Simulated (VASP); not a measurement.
Input of a VASP 6.6.1 run:

Contents of INCAR:

```
SYSTEM = TaN
PREC = Accurate
ENCUT = 520
EDIFF = 1E-6
ISMEAR = 0
SIGMA = 0.15
LREAL = .FALSE.
LASPH = .TRUE.
NELM = 60
ALGO = Normal
ISIF = 2
LWAVE = .FALSE.
LCHARG = .FALSE.
GGA = PE
NBANDS = 24
```

Contents of KPOINTS:

```
regular mesh
0
G
  15 15 8
  0 0 0
```

POSCAR

```
TaN
1.0
    2.8002236898      0.0000000000      0.0000000000
   -1.4001118449      2.4250648517      0.0000000000
    0.0000000000      0.0000000000      5.9142266377
Ta N
2 2
Direct
   -0.0171414877      0.0000000000      0.0000000000
    0.0171414877      0.0000000000      0.5000000000
    0.3333333333      0.6666666667      0.2500000000
    0.6666666667      0.3333333333      0.7500000000
```

Potentials or basis: VASP PAW PBE potentials, release 64 (Ta_pv, N).

Launch:

```sh
$ cat potpaw_PBE.64/Ta_pv/POTCAR potpaw_PBE.64/N/POTCAR > POTCAR
$ mpirun -np 1 vasp_std > vasp.out
```

Problem. Estimate the largest force.

Solution. 0.799 eV/Å.

Problem. Predict the band gap on the k mesh.

Solution. Zero (bands 16 and 17 overlap by 1.11 eV).

Forces on the atoms (eV/Å):
```
Ta   0.799  0.000  0.000
Ta  -0.799  0.000  0.000
N    0.000 -0.016  0.000
N    0.000  0.016  0.000
```

Caveat: the cell differs from its parent crystal (atoms displaced along a vibrational mode, the cell strained); spin-orbit coupling is left out, which moves the levels of the heavy elements.

Cost: the PBE single point behind this (4 atoms in its input) took 1.9 min (wall time) on one MPI rank of Intel Xeon 6975P-C (Granite Rapids). The host was shared with other jobs.
